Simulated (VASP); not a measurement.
A run of VASP 6.6.1 is set up as follows.

INCAR

```
PREC = Accurate
ENCUT = 600
EDIFF = 1E-6
ISMEAR = -1
SIGMA = 0.02
LREAL = F
LASPH = T
NELM = 100
ALGO = Normal
ISIF = 3
LWAVE = F
LCHARG = F
LDIPOL = T
IDIPOL = 3
DIPOL = 0.5 0.5 0.285
GGA = PS
IBRION = 2
NSW = 80
EDIFFG = -0.005
```

The input KPOINTS:

```
regular mesh
0
Gamma
  12 12 1
```

File POSCAR:

```
TiTe2
1.0
    3.7605737696      0.0000000000      0.0000000000
   -1.8802868848      3.2567524173      0.0000000000
    0.0000000000      0.0000000000     31.5739865632
Ti Te
1 2
Direct
    0.3333333333      0.6666666667      0.2850447783
    0.6666666667      0.3333333333      0.3414181212
    0.6666666667      0.3333333333      0.2286714354
```

Potentials or basis: VASP PAW PBE potentials, release 64 (Ti_sv, Te).

Command:

```sh
$ cat potpaw_PBE.64/Ti_sv/POTCAR potpaw_PBE.64/Te/POTCAR > POTCAR
$ mpirun -np 1 vasp_std > vasp.out
```

Question: Predict the band gap on the k mesh.

Answer: Zero (bands 12 and 13 overlap by 0.04 eV).

Question: Predict the relaxed cell.

Answer: a = 3.662 Å, b = 3.662 Å, c = 31.661 Å, α = 90.00°, β = 90.00°, γ = 120.00°.

Question: Estimate the space group after relaxing (to 0.1 Å).

Answer: P-6m2 (No. 187).

Step by step:
```csv
step,energy change (eV),largest force (eV/Å),pressure (GPa),volume (Å³)
1,0.0000,0.2301,-0.57,386.69
2,-0.0220,0.4724,0.41,361.77
3,-0.0333,0.1982,0.03,370.63
4,-0.0412,0.0485,0.00,368.56
5,-0.0417,0.0052,-0.01,367.78
6,-0.0417,0.0012,-0.01,367.84
7,-0.0417,0.0084,0.00,367.47
8,-0.0417,0.0053,0.00,367.59
9,-0.0417,0.0038,0.00,367.63
10,-0.0417,0.0014,0.00,367.74
```

Caveat: the relaxation moved the vacuum too, so the length across it says nothing of the material; the PAW data sets were made with another functional, which shifts forces and pressure a little; spin-orbit coupling is left out, which moves the levels of the heavy elements.

The PBEsol cell relaxation behind this (3 atoms in its input) took 40 min of wall time on one MPI rank of Intel Xeon 8259CL. The host was shared with other jobs.
